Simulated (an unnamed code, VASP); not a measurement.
**One calculation of SnO, two programs**

POSCAR

```
SnO
1.0
   -0.0050739465      2.5369732568      2.5369732568
    2.5369732568     -0.0050739465      2.5369732568
    2.5318993103      2.5318993103      0.0000000000
Sn O
1 1
Direct
    0.0000000000      0.0000000000      0.0000000000
    0.5000000000      0.5000000000      0.5000000000
```

INCAR.step1

```
SYSTEM = SnO
PREC = Accurate
ENCUT = 520
EDIFF = 1E-5
ISMEAR = -1
SIGMA = 0.02
LREAL = .False.
LASPH = .True.
NELM = 100
ALGO = Normal
ISIF = 2
LWAVE = .True.
LCHARG = .False.
NBANDS = 17
GGA = PE
KPAR = 2
```

INCAR.step2

```
SYSTEM = SnO
PREC = Accurate
ENCUT = 520
EDIFF = 1E-7
ISMEAR = -1
SIGMA = 0.02
LREAL = .False.
LASPH = .True.
NELM = 100
ALGO = Normal
ISIF = 2
LWAVE = .False.
LCHARG = .False.
GGA = PE
LHFCALC = .True.
HFSCREEN = 0.2079
PRECFOCK = Normal
NBANDS = 17
ISTART = 1
KPAR = 2
```

File KPOINTS:

```
Automatic mesh
0
Gamma
  6 6 6
  0 0 0
```

Input for the unnamed code:

```yaml
crystal:
  lattice:
    - [-0.0050739465, 2.5369732568, 2.5369732568]
    - [2.5369732568, -0.0050739465, 2.5369732568]
    - [2.5318993103, 2.5318993103, 0.0]
  atoms:
    - { symbol: Sn, position: [0.0, 0.0, 0.0] }
    - { symbol: O, position: [0.5, 0.5, 0.5] }
kpoints:
  mp_grid: { grid: [6, 6, 6] }
  band_path:
    path:
      - [0.0, 0.0, 0.0]
      - [0.5, 0.0, 0.5]
      - [0.625, 0.25, 0.625]
      - [0.375, 0.375, 0.75]
      - [0.5, 0.5, 0.5]
      - [0.5, 0.25, 0.75]
      - [0.5, 0.425, 0.575]
      - [0.130778, -0.436849, -0.015055]
      - [0.100749, 0.157227, -0.427083]
    npoints: 1
hamiltonian:
  xc: hse06
scf:
  occupations: { method: fermi_dirac, width: 0.02 }
  n_extra_bands: 4
output:
  forces: true
  stress: true
  eigenvalues: true
  write_density: true
  write_potential: true
  elf: true
  volumetric_format: npy
```

Change from the starting cell: shear_xy strain -0.4%.

Alike in both runs: task single point; functional HSE06; k mesh 6 × 6 × 6; occupations fermi-dirac, width 0.02 eV; no spin polarisation.

|  | VASP | unnamed code |
| --- | --- | --- |
| version | VASP 6.6.1 | unnamed code |
| potentials or method | VASP PAW PBE potentials, release 64 (Sn_d, O) | plane waves, PAW |
| plane-wave cutoff (eV) | 520 | 420 |
| valence electrons in the cell | 20 | 20 |

```csv
,VASP,unnamed code,unnamed code less VASP
gap on the k mesh at the Fermi level (eV),1.21,1.21,0.000
pressure (GPa),-0.2,-0.2,-0.08
"traceless stress, the component that is largest in VASP (GPa)",0.08,0.08,0.000
```

The unnamed code's warnings: stress exchange threshold loose, stress scf threshold loose.

Time and hardware:

|  | unnamed code | VASP |
| --- | --- | --- |
| wall time | 60 s | not given |
| run on | 4 threads | 2 cores (one MPI rank each) |
| processor | not recorded | Intel Xeon Platinum 8259CL (Skylake/Cascade Lake) |
| launch command | `dft run input.yaml --threads 4 --pin off --max-ram 3686MiB --backend cpu --events-out ev --progress --plain --runs-dir out` | `mpirun -np 2 vasp_std > vasp.out` |

Each time is that of a single run on a host shared with other jobs, which can slow it. A time includes anything else that the run computed. The unnamed code was a development build. These times show the scale of the cost.
